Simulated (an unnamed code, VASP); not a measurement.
# One calculation of F, two programs

```
F
1.0
     3.32752   -1.84657    0.00000
     3.32752    1.84657    0.00000
     0.00000    0.00000    6.61829
F
4
Direct
  0.91207 0.08793 0.09386
  0.58793 0.41207 0.59386
  0.41207 0.58793 0.40614
  0.08793 0.91207 0.90614
```

Alike in both runs: task relaxation of cell and atoms; functional PBEsol; k mesh 8 × 8 × 4; occupations gaussian, width 0.02 eV; no spin polarisation.

|  | VASP | unnamed code |
| --- | --- | --- |
| version | VASP 6.6.1 | unnamed code |
| potentials or method | VASP PAW PBE potentials, release 64 (F) | scalar-relativistic, plane waves, PAW |
| plane-wave cutoff (eV) | 600 | 420 |
| valence electrons in the cell | 28 | 28 |

|  | VASP | unnamed code | unnamed code less VASP |
| --- | --- | --- | --- |
| gap on the k mesh at the Fermi level, each at its own relaxed structure (eV) | 2.83 | 3.26 | +0.428 |
| relaxed volume (Å³/atom) | 15.30 | 20.20 | +4.899 |
| relaxed length of the cell vector where the two differ most in proportion (Å) | 3.292 | 3.788 | +0.4957 |

VASP's potentials were made for PBE, not for PBEsol. One of these differences is far larger than is usual between the two programs; its cause wasn't traced.

Noted on VASP's run: the volume moved by over 15 %.

Time and hardware:

|  | VASP | unnamed code |
| --- | --- | --- |
| wall time | not given | 7.9 s |
| run on | 1 core | 4 threads |
| processor | virtual AMD Turin | Intel Xeon Platinum 8559C (Emerald Rapids) |
| launch command | `mpirun -np 1 vasp_std > vasp.out` | `dft run input.yaml --threads 4 --pin off --max-ram 9216MiB --backend cpu --events-out ev --progress --plain --runs-dir out` |

Each run was timed once on a host shared with other jobs, which can slow it. The unnamed code's time covers its whole relaxation, of 8 steps. The unnamed code was a development build. These times show the scale of the cost.
